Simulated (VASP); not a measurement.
# Na (P6_3/mmc) in VASP: further runs

The runs below take Na through single point, relaxation of cell and atoms, with BLYP+D3(BJ), LDA, PBEsol+D3(BJ).

Program: VASP 6.6.1. These are calculated values, not measurements. Logs are shortened: lines on timing, memory, paths and dates and some standing lists are left out, and cuts for length are marked.

## Step 1: The cell of the first run

The structure is hexagonal, space group P6_3/mmc (No. 194). Conventional cell: a = 3.443 Å, b = 3.443 Å, c = 5.848 Å, α = 90.00°, β = 90.00°, γ = 120.00°. Within 4.5 Å of Na (site symmetry -6m2) lie 12 Na at 3.44 to 3.54 Å.

This isn't the form of Na at room conditions, which is bcc.

## Step 2: Single point, BLYP+D3(BJ)

Input file INCAR:

```
PREC = Accurate ; ENCUT = 500
EDIFF = 1E-6 ; ISMEAR = 1
SIGMA = 0.15 ; LREAL = False
LASPH = True ; NELM = 120
ALGO = Normal ; ISIF = 2
LWAVE = False ; LCHARG = False
GGA = B5 ; ALDAX = 1.0
AGGAX = 1.0 ; AGGAC = 1.0
ALDAC = 0.0 ; IVDW = 12
VDW_S6 = 1.0 ; VDW_S8 = 2.6996
VDW_A1 = 0.4298 ; VDW_A2 = 4.2359
NBANDS = 14 ; GGA_COMPAT = False
```

Input file KPOINTS:

```
Automatic mesh
0
Gamma
  9 9 5
```

Input file POSCAR:

```
Na
1.0
    3.4434544235      0.0000000000      0.0000000000
   -1.7217272118      2.9821190075      0.0000000000
    0.0000000000      0.0000000000      5.8479679096
Na
2
Direct
    0.3333333333      0.6666666667      0.2500000000
    0.6666666667      0.3333333333      0.7500000000
```

Potentials or basis: VASP PAW PBE potentials, release 64 (Na_pv).

The run is started by

```bash
$ cat potpaw_PBE.64/Na_pv/POTCAR > POTCAR
$ mpirun -np 1 vasp_std > vasp.out
```

OUTCAR:

```text
PREC = Accurate
   ENCUT = 500
   EDIFF = 1E-6
   ISMEAR = 1
   LREAL = False
   LASPH = True
   NELM = 120
   ISIF = 2
   GGA = B5
   IVDW = 12
 IVDW          = 12

 ion  position               nearest neighbor table
   1  0.333  0.667  0.250-
   2  0.667  0.333  0.750-

  LATTYP: Found a hexagonal cell.
 ALAT       =     3.4434544235
 C/A-ratio  =     1.6982852654

  Lattice vectors:

 A1 = (   3.4434544235,   0.0000000000,   0.0000000000)
 A2 = (  -1.7217272118,   2.9821190075,   0.0000000000)
 A3 = (   0.0000000000,   0.0000000000,   5.8479679096)

Analysis of symmetry for initial positions (statically):
=====================================================================
 Subroutine PRICEL returns:
 Original cell was already a primitive cell.

 Routine SETGRP: Setting up the symmetry group for a
 hexagonal supercell.

 Subroutine GETGRP returns: Found 24 space group operations
 (whereof 12 operations were pure point group operations)
 out of a pool of 24 trial point group operations.

The static configuration has the point symmetry D_3d.
 The point group associated with its full space group is D_6h.

Analysis of symmetry for dynamics (positions and initial velocities):
=====================================================================
 Subroutine PRICEL returns:
 Original cell was already a primitive cell.

 Routine SETGRP: Setting up the symmetry group for a
 hexagonal supercell.

 Subroutine GETGRP returns: Found 24 space group operations
 (whereof 12 operations were pure point group operations)
 out of a pool of 24 trial point group operations.

The dynamic configuration has the point symmetry D_3d.
 The point group associated with its full space group is D_6h.

 Subroutine INISYM returns: Found 24 space group operations
 (whereof 12 operations are pure point group operations),
 and found     1 'primitive' translations

----------------------------------------------------------------------------------------

                                     Primitive cell

  volume of cell :      60.0516

  direct lattice vectors                    reciprocal lattice vectors
     3.443454423  0.000000000  0.000000000     0.290406051  0.167666012  0.000000000
    -1.721727212  2.982119008  0.000000000     0.000000000  0.335332023  0.000000000
     0.000000000  0.000000000  5.847967910     0.000000000  0.000000000  0.170999570

  length of vectors
     3.443454423  3.443454424  5.847967910     0.335332023  0.335332023  0.170999570

  position of ions in fractional coordinates (direct lattice)
     0.333333333  0.666666667  0.250000000
     0.666666667  0.333333333  0.750000000

  ion indices of the primitive-cell ions
   primitive index   ion index
                 1           1
                 2           2

----------------------------------------------------------------------------------------

 KPOINTS: Automatic mesh

Automatic generation of k-mesh.
 Grid dimensions read from file:
 generate k-points for:    9    9    5

 Generating k-lattice:

  Cartesian coordinates                     Fractional coordinates (reciprocal lattice)
     0.032267339  0.018629557  0.000000000     0.111111111  0.000000000  0.000000000
     0.000000000  0.037259114  0.000000000     0.000000000  0.111111111  0.000000000
     0.000000000  0.000000000  0.034199914     0.000000000  0.000000000  0.200000000

  Length of vectors
     0.037259114  0.037259114  0.034199914

  Shift w.r.t. Gamma in fractional coordinates (k-lattice)
     0.000000000  0.000000000  0.000000000

 Subroutine IBZKPT returns following result:
 ===========================================

 Found     36 irreducible k-points:

 Following reciprocal coordinates:
            Coordinates               Weight
  0.000000  0.000000  0.000000      1.000000
  0.111111  0.000000  0.000000      6.000000
  0.222222  0.000000  0.000000      6.000000
  0.333333  0.000000  0.000000      6.000000
  0.444444  0.000000  0.000000      6.000000
  0.111111  0.111111  0.000000      6.000000
[... 16 lines left out ...]
  0.333333  0.222222  0.200000     24.000000
  0.333333  0.333333  0.200000      4.000000
 [... further k-points ...]
   k-points           NKPTS =     36   k-points in BZ     NKDIM =     36   number of bands    NBANDS=     14
   number of dos      NEDOS =    301   number of ions     NIONS =      2
   total plane-waves  NPLWV =  37632
   dimension x,y,z NGX =    28 NGY =   28 NGZ =   48
   dimension x,y,z NGXF=    56 NGYF=   56 NGZF=   96
   ions per type =               2
   NGX,Y,Z   is equivalent  to a cutoff of  13.52, 13.52, 13.65 a.u.
   NGXF,Y,Z  is equivalent  to a cutoff of  27.04, 27.04, 27.29 a.u.
 SYSTEM =  unknown system
   PREC   = accura    normal or accurate (medium, high low for compatibility)
   ISTART =      0    job   : 0-new  1-cont  2-samecut
   ICHARG =      2    charge: 1-file 2-atom 10-const
   ISPIN  =      1    spin polarized calculation?
   LNONCOLLINEAR =      F non collinear calculations
   LSORBIT =      F    spin-orbit coupling
   LASPH  =      T    aspherical Exc in radial PAW
   ENCUT  =  500.0 eV  36.75 Ry    6.06 a.u.   6.28  6.28 10.66*2*pi/ulx,y,z
   NELM   =    120;   NELMIN=  2; NELMDL= -5     # of ELM steps
   EDIFF  = 0.1E-05   stopping-criterion for ELM
   LREAL  =      F    real-space projection
   EDIFFG = 0.1E-04   stopping-criterion for IOM
   NSW    =      0    number of steps for IOM
   IBRION =     -1    ionic relax: 0-MD 1-quasi-New 2-CG
   NFREE  =      0    steps in history (QN), initial steepest desc. (CG)
   ISIF   =      2    stress and relaxation
   ISYM   =      2    0-nonsym 1-usesym 2-fastsym
   POTIM  = 0.5000    time-step for ionic-motion
   TEBEG  =    0.0;   TEEND  =   0.0 temperature during run
   PSTRESS=    0.0 pullay stress
   NELECT =      14.0000    total number of electrons
   NUPDOWN=      -1.0000    fix difference up-down
   EMIN   =  10.00;   EMAX   =-10.00  energy-range for DOS
   EFERMI =   0.00;   METHOD = LEGACY
   ISMEAR =     1;   SIGMA  =   0.15  broadening in eV -4-tet -1-fermi 0-gaus
   EFERMI_NEDOS =   21; number of points for ismear=-14 and -15
   IALGO  =     38    algorithm
   IMIX   =      4    mixing-type and parameters
     AMIX     =   0.40;   BMIX     =  1.00
     AMIX_MAG =   1.60;   BMIX_MAG =  1.00
  volume/ion in A,a.u.               =      30.03       202.62
  Fermi-wavevector in a.u.,A,eV,Ry     =   1.007572  1.904035 13.812652  1.015201
  Thomas-Fermi vector in A             =   2.140385
   LORBIT       =      0    0 simple, 1 ext, 2 COOP (PROOUT), +10 PAW based schemes
   GGA     = B5    functional components
   LHFCALC =     F    Hartree Fock is set to
   AEXX    =    0.0000 exact exchange contribution
   IVDW    =    12    specifies the selected vdW correction
   LEPSILON=     F    determine dielectric tensor
   LRPA    =     F    only Hartree local field effects (RPA)
 non-spin polarized calculation
 Methfessel and Paxton  Order N= 1 SIGMA  =   0.15
  energy-cutoff  :      500.00
  volume of cell :       60.05
 maximum number of plane-waves:      1539
 NGX is ok and might be reduce to    28

 number of electron      14.0000002 magnetization

 Free energy of the ion-electron system (eV)
  ---------------------------------------------------
  ext. energy  EPLUGINS =         0.00000000
  ---------------------------------------------------
  free energy    TOTEN  =        -1.79525585 eV

  energy without entropy =       -1.79746828  energy(sigma->0) =       -1.79599333

 E-fermi :   1.5370     XC(G=0):  -6.7162

 val. band max:        1.3316917070   @ k =   0.2222   0.0000   0.2000
 cond. band min:       1.6336633687   @ k =   0.3333   0.2222   0.0000
 fundamental gap:      0.3019716617
 Fermi energy:         1.5370217552

 k-point     1 :       0.0000    0.0000    0.0000
  band No.  band energies     occupation
      1     -23.8081      2.00000
      2     -23.7512      2.00000
      3     -23.7512      2.00000
      4     -23.7435      2.00000
      5     -23.7435      2.00000
      6     -23.7429      2.00000
      7      -2.3275      2.00000
      8       1.8682     -0.00773
      9       2.2896     -0.00000
     10      12.9717      0.00000
     11      12.9932      0.00000
     12      12.9932      0.00000
     13      13.5839      0.00000
     14      13.5839      0.00000

 k-point     2 :       0.1111    0.0000    0.0000
  band No.  band energies     occupation
      1     -23.8052      2.00000
      2     -23.7584      2.00000
      3     -23.7533      2.00000
      4     -23.7509      2.00000
      5     -23.7448      2.00000
      6     -23.7437      2.00000
      7      -2.1094      2.00000
      8       2.0540     -0.00001
      9       2.5023     -0.00000
     10      10.4006      0.00000
     11      11.9637      0.00000
     12      12.2270      0.00000
     13      13.5809      0.00000
     14      14.0088      0.00000

 k-point     3 :       0.2222    0.0000    0.0000
  band No.  band energies     occupation
      1     -23.7975      2.00000
      2     -23.7769      2.00000
      3     -23.7693      2.00000
      4     -23.7586      2.00000
      5     -23.7482      2.00000
      6     -23.7460      2.00000
      7      -1.4621      2.00000
      8       2.6135     -0.00000
      9       3.1199     -0.00000
     10       7.6364      0.00000
     11      10.6021      0.00000
     12      10.9884      0.00000
     13      11.2133      0.00000
     14      12.9830      0.00000
[... 324 lines left out ...]
 k-point    23 :       0.3333    0.2222    0.2000
  band No.  band energies     occupation
      1     -23.8052      2.00000
      2     -23.7994      2.00000
      3     -23.7826      2.00000
      4     -23.7735      2.00000
      5     -23.7669      2.00000
      6     -23.7567      2.00000
      7       1.8006     -0.03229
      8       3.4960     -0.00000
      9       4.3160     -0.00000
     10       5.2651      0.00000
     11       6.2737      0.00000
     12       7.6514      0.00000
     13       8.2627      0.00000
     14       9.8243      0.00000

 k-point    24 :       0.3333    0.3333    0.2000
  band No.  band energies     occupation
      1     -23.7975      2.00000
      2     -23.7942      2.00000
      3     -23.7942      2.00000
      4     -23.7830      2.00000
      5     -23.7616      2.00000
      6     -23.7616      2.00000
      7       3.1606     -0.00000
      8       3.4436     -0.00000
      9       3.4436     -0.00000
     10       5.5645      0.00000
     11       6.2217      0.00000
     12       6.2217      0.00000
     13       8.8161      0.00000
     14       9.9708      0.00000

 [... further k-points ...]

------------------------ aborting loop because EDIFF is reached ----------------------------------------

 Edisp (eV)   -0.90708

 E8    (eV) :    -0.6997

  FORCE on cell =-STRESS in cart. coord.  units (eV):
  Direction    XX          YY          ZZ          XY          YZ          ZX
  --------------------------------------------------------------------------------------
  -------------------------------------------------------------------------------------
  Total      -0.01332    -0.01332    -0.00303     0.00000     0.00000     0.00000
  in kB      -0.35537    -0.35537    -0.08077     0.00000     0.00000     0.00000
  external pressure =       -0.26 kB  Pullay stress =        0.00 kB

 VOLUME and BASIS-vectors are now :
 -----------------------------------------------------------------------------
  energy-cutoff  :      500.00
  volume of cell :       60.05
      direct lattice vectors                 reciprocal lattice vectors
     3.443454423  0.000000000  0.000000000     0.290406051  0.167666012  0.000000000
    -1.721727212  2.982119008  0.000000000     0.000000000  0.335332023  0.000000000
     0.000000000  0.000000000  5.847967910     0.000000000  0.000000000  0.170999570

 POSITION                                       TOTAL-FORCE (eV/Angst)
 -----------------------------------------------------------------------------------
     -0.00000      1.98808      1.46199         0.000000      0.000000     -0.000000
      1.72173      0.99404      4.38598        -0.000000     -0.000000      0.000000
 -----------------------------------------------------------------------------------
    total drift:                               -0.000000      0.000000      0.000000

  FREE ENERGIE OF THE ION-ELECTRON SYSTEM (eV)
  ---------------------------------------------------
  free  energy   TOTEN  =        -2.7023368523 eV

  energy  without entropy=       -2.7045492841  energy(sigma->0) =       -2.70307433
```

It took 14 s on 1 thread of Intel Xeon 6975P-C (Granite Rapids), shared host; peak memory 0.18 GiB.

Results:

```
Free energy                : -2.7023 eV
Pressure                   : 0.0 GPa
Band gap on the k mesh     : zero (bands 7 and 8 overlap by 4.34 eV)
Dispersion energy per atom : -0.454 eV
```

Caveat: the PAW data sets were made with another functional, which shifts forces and pressure a little.

(Continued in part 2 of 2.)

The gap in the log of VASP goes by the Fermi energy; the results here count the filled bands.